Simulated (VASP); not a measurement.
# V (Fd-3m) in VASP: further runs

V is run at these levels: PBEsol; tasks: single point.

Program: VASP 6.6.1. These are calculated values, not measurements. Logs are shortened: lines on timing, memory, paths and dates and some standing lists are left out, and cuts for length are marked.

## (1) The cell of the first run

Symmetry: Fd-3m, No. 227, cubic system. The conventional cell has a = 4.917 Å, b = 4.917 Å, c = 4.917 Å, α = 90.00°, β = 90.00°, γ = 90.00°. Within 2.8 Å of V (site symmetry -43m) lie 4 V at 2.13 Å.

This isn't the form of V at room conditions, which is bcc.

## (2) Single point, PBEsol (14.86 Å³/atom)

Contents of INCAR:

```
SYSTEM = V
PREC     = Accurate       ! precision mode
ENCUT    = 500            ! plane-wave cutoff, eV
EDIFF    = 1E-6           ! SCF threshold, eV
ISMEAR   = -1             ! smearing method
SIGMA    = 0.08           ! smearing width, eV
LREAL    = .FALSE.        ! projectors in reciprocal space
LASPH    = .TRUE.         ! aspherical terms in the spheres
NELM     = 120            ! most SCF steps
ALGO     = Normal         ! electronic algorithm
ISIF     = 2              ! what is computed and relaxed
LWAVE    = .FALSE.        ! write WAVECAR
LCHARG   = .FALSE.        ! write CHGCAR
GGA      = PS             ! functional
NBANDS   = 20             ! bands
GGA_COMPAT= .FALSE.
```

Contents of KPOINTS:

```
regular mesh
0
G
  14 14 14
  0 0 0
```

Contents of POSCAR:

```
V
1.0
    0.0000000000      2.4582703049      2.4582703049
    2.4582703049      0.0000000000      2.4582703049
    2.4582703049      2.4582703049      0.0000000000
V
2
Direct
   -0.1250000000     -0.1250000000     -0.1250000000
    0.1250000000      0.1250000000      0.1250000000
```

Potentials or basis: VASP PAW PBE potentials, release 64 (V_sv).

Started as:

```
$ cat potpaw_PBE.64/V_sv/POTCAR > POTCAR
$ mpirun -np 1 vasp_std > vasp.out
```

OUTCAR:

```text
SYSTEM = V
   PREC = Accurate
   ENCUT = 500
   EDIFF = 1E-6
   ISMEAR = -1
   LREAL = .FALSE.
   LASPH = .TRUE.
   NELM = 120
   ISIF = 2
   GGA = PS

 ion  position               nearest neighbor table
   1  0.875  0.875  0.875-   2 2.13   2 2.13   2 2.13   2 2.13
   2  0.125  0.125  0.125-   1 2.13   1 2.13   1 2.13   1 2.13

  LATTYP: Found a face centered cubic cell.
 ALAT       =     4.9165406098

  Lattice vectors:

 A1 = (   0.0000000000,   2.4582703049,   2.4582703049)
 A2 = (   2.4582703049,   0.0000000000,   2.4582703049)
 A3 = (   2.4582703049,   2.4582703049,   0.0000000000)

Analysis of symmetry for initial positions (statically):
=====================================================================
 Subroutine PRICEL returns:
 Original cell was already a primitive cell.

 Routine SETGRP: Setting up the symmetry group for a
 face centered cubic supercell.

 Subroutine GETGRP returns: Found 48 space group operations
 (whereof 12 operations were pure point group operations)
 out of a pool of 48 trial point group operations.

The static configuration has the point symmetry D_3d.
 The point group associated with its full space group is O_h .

Analysis of symmetry for dynamics (positions and initial velocities):
=====================================================================
 Subroutine PRICEL returns:
 Original cell was already a primitive cell.

 Routine SETGRP: Setting up the symmetry group for a
 face centered cubic supercell.

 Subroutine GETGRP returns: Found 48 space group operations
 (whereof 12 operations were pure point group operations)
 out of a pool of 48 trial point group operations.

The dynamic configuration has the point symmetry D_3d.
 The point group associated with its full space group is O_h .

 Subroutine INISYM returns: Found 48 space group operations
 (whereof 12 operations are pure point group operations),
 and found     1 'primitive' translations

----------------------------------------------------------------------------------------

                                     Primitive cell

  volume of cell :      29.7111

  direct lattice vectors                    reciprocal lattice vectors
     0.000000000  2.458270305  2.458270305    -0.203395045  0.203395045  0.203395045
     2.458270305  0.000000000  2.458270305     0.203395045 -0.203395045  0.203395045
     2.458270305  2.458270305  0.000000000     0.203395045  0.203395045 -0.203395045

  length of vectors
     3.476519205  3.476519205  3.476519205     0.352290552  0.352290552  0.352290552

[... 78 lines left out ...]
   ENCUT  =  500.0 eV  36.75 Ry    6.06 a.u.   6.34  6.34  6.34*2*pi/ulx,y,z
   NELM   =    120;   NELMIN=  2; NELMDL= -5     # of ELM steps
   EDIFF  = 0.1E-05   stopping-criterion for ELM
   LREAL  =      F    real-space projection
   EDIFFG = 0.1E-04   stopping-criterion for IOM
   NSW    =      0    number of steps for IOM
   IBRION =     -1    ionic relax: 0-MD 1-quasi-New 2-CG
   NFREE  =      0    steps in history (QN), initial steepest desc. (CG)
   ISIF   =      2    stress and relaxation
   ISYM   =      2    0-nonsym 1-usesym 2-fastsym
   POTIM  = 0.5000    time-step for ionic-motion
   TEBEG  =    0.0;   TEEND  =   0.0 temperature during run
   PSTRESS=    0.0 pullay stress
   NELECT =      26.0000    total number of electrons
   NUPDOWN=      -1.0000    fix difference up-down
   EMIN   =  10.00;   EMAX   =-10.00  energy-range for DOS
   EFERMI =   0.00;   METHOD = LEGACY
   ISMEAR =    -1;   SIGMA  =   0.08  broadening in eV -4-tet -1-fermi 0-gaus
   EFERMI_NEDOS =   21; number of points for ismear=-14 and -15
   IALGO  =     38    algorithm
   IMIX   =      4    mixing-type and parameters
     AMIX     =   0.40;   BMIX     =  1.00
     AMIX_MAG =   1.60;   BMIX_MAG =  1.00
  volume/ion in A,a.u.               =      14.86       100.25
  Fermi-wavevector in a.u.,A,eV,Ry     =   1.565884  2.959092 33.361395  2.451993
  Thomas-Fermi vector in A             =   2.668294
   LORBIT       =      0    0 simple, 1 ext, 2 COOP (PROOUT), +10 PAW based schemes
   GGA     = PS    functional components
   LHFCALC =     F    Hartree Fock is set to
   AEXX    =    0.0000 exact exchange contribution
   IVDW    =     0    specifies the selected vdW correction
   LEPSILON=     F    determine dielectric tensor
   LRPA    =     F    only Hartree local field effects (RPA)
 non-spin polarized calculation
  energy-cutoff  :      500.00
  volume of cell :       29.71
 maximum number of plane-waves:       769
 NGX is ok and might be reduce to    28

 number of electron      25.9999989 magnetization

 Free energy of the ion-electron system (eV)
  ---------------------------------------------------
  ext. energy  EPLUGINS =         0.00000000
  ---------------------------------------------------
  free energy    TOTEN  =       -14.09312902 eV

  energy without entropy =      -14.01410019  energy(sigma->0) =      -14.05361461

 E-fermi :   8.5200     XC(G=0): -12.1496

 val. band max:        8.5176664398   @ k =  -0.2857   0.4286   0.1429
 cond. band min:       8.5207378119   @ k =  -0.3571   0.2143   0.0000
 fundamental gap:      0.0030713721
 Fermi energy:         8.5199856624

 k-point     1 :       0.0000    0.0000    0.0000
  band No.  band energies     occupation
      1     -55.1546      2.00000
      2     -53.8761      2.00000
      3     -29.3588      2.00000
      4     -29.3588      2.00000
      5     -29.3588      2.00000
      6     -27.9054      2.00000
[... 541 lines left out ...]
     19      13.4123      0.00000
     20      18.2205      0.00000

 [... further k-points ...]

------------------------ aborting loop because EDIFF is reached ----------------------------------------

  FORCE on cell =-STRESS in cart. coord.  units (eV):
  Direction    XX          YY          ZZ          XY          YZ          ZX
  --------------------------------------------------------------------------------------
  -------------------------------------------------------------------------------------
  Total        3.3002449      3.3002449      3.3002449     -0.0000000      0.0000000     -0.0000000
  in kB      177.9663301    177.9663301    177.9663301     -0.0000000      0.0000000     -0.0000000
  external PRESSURE =     177.9663301 kB  Pullay stress =       0.0000000 kB

 VOLUME and BASIS-vectors are now :
 -----------------------------------------------------------------------------
  energy-cutoff  :      500.00
  volume of cell :       29.71
      direct lattice vectors                 reciprocal lattice vectors
     0.000000000  2.458270305  2.458270305    -0.203395045  0.203395045  0.203395045
     2.458270305  0.000000000  2.458270305     0.203395045 -0.203395045  0.203395045
     2.458270305  2.458270305  0.000000000     0.203395045  0.203395045 -0.203395045

 POSITION                                       TOTAL-FORCE (eV/Angst)
 -----------------------------------------------------------------------------------
      4.30197      4.30197      4.30197         0.000000      0.000000      0.000000
      0.61457      0.61457      0.61457        -0.000000     -0.000000     -0.000000
 -----------------------------------------------------------------------------------
    total drift:                                0.000000     -0.000000     -0.000000

  FREE ENERGIE OF THE ION-ELECTRON SYSTEM (eV)
  ---------------------------------------------------
  free  energy   TOTEN  =       -14.0931290235 eV

  energy  without entropy=      -14.0141001946  energy(sigma->0) =      -14.05361461
```

OSZICAR:

```text
N       E                     dE             d eps       ncg     rms          rms(c)
DAV:   1     0.329958182012E+03    0.32996E+03   -0.16186E+04  4176   0.147E+03
DAV:   2    -0.553601563658E+01   -0.33549E+03   -0.32935E+03  4288   0.484E+02
DAV:   3    -0.145666862627E+02   -0.90307E+01   -0.88823E+01  4660   0.967E+01
DAV:   4    -0.146543253842E+02   -0.87639E-01   -0.87447E-01  4384   0.969E+00
DAV:   5    -0.146554475589E+02   -0.11222E-02   -0.11221E-02  4624   0.111E+00    0.269E+01
DAV:   6    -0.140968580752E+02    0.55859E+00   -0.31439E+00  4688   0.163E+01    0.971E+00
DAV:   7    -0.140938491453E+02    0.30089E-02   -0.39328E-02  4292   0.216E+00    0.510E+00
DAV:   8    -0.140931581514E+02    0.69099E-03   -0.32972E-03  4536   0.565E-01    0.878E-02
DAV:   9    -0.140931349632E+02    0.23188E-04   -0.11481E-04  4416   0.125E-01    0.184E-02
DAV:  10    -0.140931291678E+02    0.57954E-05   -0.31050E-06  4132   0.198E-02    0.771E-03
DAV:  11    -0.140931290235E+02    0.14423E-06   -0.62085E-07  2332   0.877E-03
   1 F= -.14093129E+02 E0= -.14053615E+02  d E =-.790288E-01
```

stdout:

```text
POSCAR found type information on POSCAR V
 POSCAR found :  1 types and       2 ions
 scaLAPACK will be used
 -----------------------------------------------------------------------------
|                                                                             |
|                                                                             |
|     You enforced a specific xc type in the INCAR file but a different       |
|     I HOPE YOU KNOW WHAT YOU ARE DOING!                                     |
|                                                                             |
 -----------------------------------------------------------------------------

 LDA part: xc-table for (Slater+PW92), standard interpolation
 POSCAR, INCAR and KPOINTS ok, starting setup
 FFT: planning ... GRIDC
 FFT: planning ... GRID_SOFT
 FFT: planning ... GRID
 WAVECAR not read
 entering main loop
```

It took 45 s on 1 thread of Intel Xeon 8481C, shared host; peak memory 0.18 GiB.

Results:

```
Free energy            : -14.0931 eV
Pressure               : 17.8 GPa
Band gap on the k mesh : zero (bands 13 and 14 overlap by 1.78 eV)
```

Levels at points of the mesh, in eV from the Fermi level:
```tsv
k point	band 10	band 11	band 12	band 13	band 14	band 15	band 16	band 17
(0.00, 0.00, 0.00)	-1.75	-1.75	-0.75	-0.75	-0.75	1.82	1.82	1.82
(0.50, 0.00, 0.00)	-1.88	-1.66	-1.66	-0.89	-0.89	0.73	2.90	2.90
(0.50, 0.50, 0.00)	-3.26	-0.79	-0.79	0.88	0.88	1.28	1.28	4.43
```

Caveat: the cell stands under pressure; the PAW data sets were made with another functional, which shifts forces and pressure a little.

## (3) Single point, PBEsol (11.36 Å³/atom)

This run uses another cell than the first one, of 11.36 Å³/atom.

Contents of INCAR:

```
PREC = Accurate ; ENCUT = 500
EDIFF = 1E-6 ; ISMEAR = -1
SIGMA = 0.08 ; LREAL = F
LASPH = T ; NELM = 120
ALGO = Normal ; ISIF = 2
LWAVE = F ; LCHARG = T
GGA = PS ; LELF = T
LVHAR = T ; NBANDS = 20
GGA_COMPAT = F
```

Contents of KPOINTS:

```
regular mesh
0
Gamma
  14 14 14
```

Contents of POSCAR:

```
V
1.0
    0.0000000000      2.2479903643      2.2479903643
    2.2479903643      0.0000000000      2.2479903643
    2.2479903643      2.2479903643      0.0000000000
V
2
Direct
   -0.1250000000     -0.1250000000     -0.1250000000
    0.1250000000      0.1250000000      0.1250000000
```

Potentials or basis: VASP PAW PBE potentials, release 64 (V_sv).

Started as:

```
$ cat potpaw_PBE.64/V_sv/POTCAR > POTCAR
$ mpirun -np 1 vasp_std > vasp.out
```

OUTCAR:

```text
PREC = Accurate
   ENCUT = 500
   EDIFF = 1E-6
   ISMEAR = -1
   LREAL = F
   LASPH = T
   NELM = 120
   ISIF = 2
   GGA = PS

 ion  position               nearest neighbor table
   1  0.875  0.875  0.875-   2 1.95   2 1.95   2 1.95   2 1.95
   2  0.125  0.125  0.125-   1 1.95   1 1.95   1 1.95   1 1.95

  LATTYP: Found a face centered cubic cell.
 ALAT       =     4.4959807286

  Lattice vectors:

 A1 = (   0.0000000000,   2.2479903643,   2.2479903643)
 A2 = (   2.2479903643,   0.0000000000,   2.2479903643)
 A3 = (   2.2479903643,   2.2479903643,   0.0000000000)

Analysis of symmetry for initial positions (statically):
=====================================================================
 Subroutine PRICEL returns:
 Original cell was already a primitive cell.

 Routine SETGRP: Setting up the symmetry group for a
 face centered cubic supercell.

 Subroutine GETGRP returns: Found 48 space group operations
 (whereof 12 operations were pure point group operations)
 out of a pool of 48 trial point group operations.

[... 157 lines left out ...]
  ext. energy  EPLUGINS =         0.00000000
  ---------------------------------------------------
  free energy    TOTEN  =       -12.19530659 eV

  energy without entropy =      -12.13384962  energy(sigma->0) =      -12.16457811

 E-fermi :  12.2574     XC(G=0): -13.6043

 val. band max:       12.2541494577   @ k =  -0.3571   0.2143   0.0714
 cond. band min:      12.2583954383   @ k =   0.5000   0.3571   0.0000
 fundamental gap:      0.0042459806
 Fermi energy:        12.2574122131

 k-point     1 :       0.0000    0.0000    0.0000
  band No.  band energies     occupation
      1     -52.3320      2.00000
      2     -49.5647      2.00000
      3     -26.4549      2.00000
      4     -26.4549      2.00000
      5     -26.4549      2.00000
      6     -23.9022      2.00000
[... 541 lines left out ...]
     19      18.4920      0.00000
     20      24.0717      0.00000

 [... further k-points ...]

------------------------ aborting loop because EDIFF is reached ----------------------------------------

  FORCE on cell =-STRESS in cart. coord.  units (eV):
  Direction    XX          YY          ZZ          XY          YZ          ZX
  --------------------------------------------------------------------------------------
  -------------------------------------------------------------------------------------
  Total       11.7757953     11.7757953     11.7757953      0.0000000      0.0000000      0.0000000
  in kB      830.4003004    830.4003004    830.4003004      0.0000000      0.0000000      0.0000000
  external PRESSURE =     830.4003004 kB  Pullay stress =       0.0000000 kB

 VOLUME and BASIS-vectors are now :
 -----------------------------------------------------------------------------
  energy-cutoff  :      500.00
  volume of cell :       22.72
      direct lattice vectors                 reciprocal lattice vectors
     0.000000000  2.247990364  2.247990364    -0.222420882  0.222420882  0.222420882
     2.247990364  0.000000000  2.247990364     0.222420882 -0.222420882  0.222420882
     2.247990364  2.247990364  0.000000000     0.222420882  0.222420882 -0.222420882

 POSITION                                       TOTAL-FORCE (eV/Angst)
 -----------------------------------------------------------------------------------
      3.93398      3.93398      3.93398         0.000000      0.000000      0.000000
      0.56200      0.56200      0.56200        -0.000000     -0.000000     -0.000000
 -----------------------------------------------------------------------------------
    total drift:                                0.000000      0.000000      0.000000

  FREE ENERGIE OF THE ION-ELECTRON SYSTEM (eV)
  ---------------------------------------------------
  free  energy   TOTEN  =       -12.1953065942 eV

  energy  without entropy=      -12.1338496168  energy(sigma->0) =      -12.16457811
```

stdout:

```text
POSCAR found type information on POSCAR V
 POSCAR found :  1 types and       2 ions
 scaLAPACK will be used
 -----------------------------------------------------------------------------
|                                                                             |
|                                                                             |
|     You enforced a specific xc type in the INCAR file but a different       |
|     I HOPE YOU KNOW WHAT YOU ARE DOING!                                     |
|                                                                             |
 -----------------------------------------------------------------------------

 LDA part: xc-table for (Slater+PW92), standard interpolation
 POSCAR, INCAR and KPOINTS ok, starting setup
 FFT: planning ... GRIDC
 FFT: planning ... GRID_SOFT
 FFT: planning ... GRID
 WAVECAR not read
 entering main loop
```

It took 17 s on 1 thread of Intel Xeon 8481C, shared host; peak memory 0.16 GiB.

What came out:

```
Free energy            : -12.1953 eV
Pressure               : 83.0 GPa
Band gap on the k mesh : zero (bands 13 and 14 overlap by 2.69 eV)
```

Levels at points of the mesh, in eV from the Fermi level:
```tsv
k point	band 10	band 11	band 12	band 13	band 14	band 15	band 16	band 17
(0.00, 0.00, 0.00)	-3.02	-3.02	-1.16	-1.16	-1.16	2.26	2.26	2.26
(0.50, 0.00, 0.00)	-2.83	-2.83	-1.88	-1.63	-1.63	1.45	3.67	3.67
(0.50, 0.50, 0.00)	-4.97	-1.54	-1.54	1.06	1.06	2.03	2.03	5.53
```

Caveat: atoms lie so close that the PAW spheres overlap strongly, which falsifies energies and pressures; the cell stands under pressure; the PAW data sets were made with another functional, which shifts forces and pressure a little.
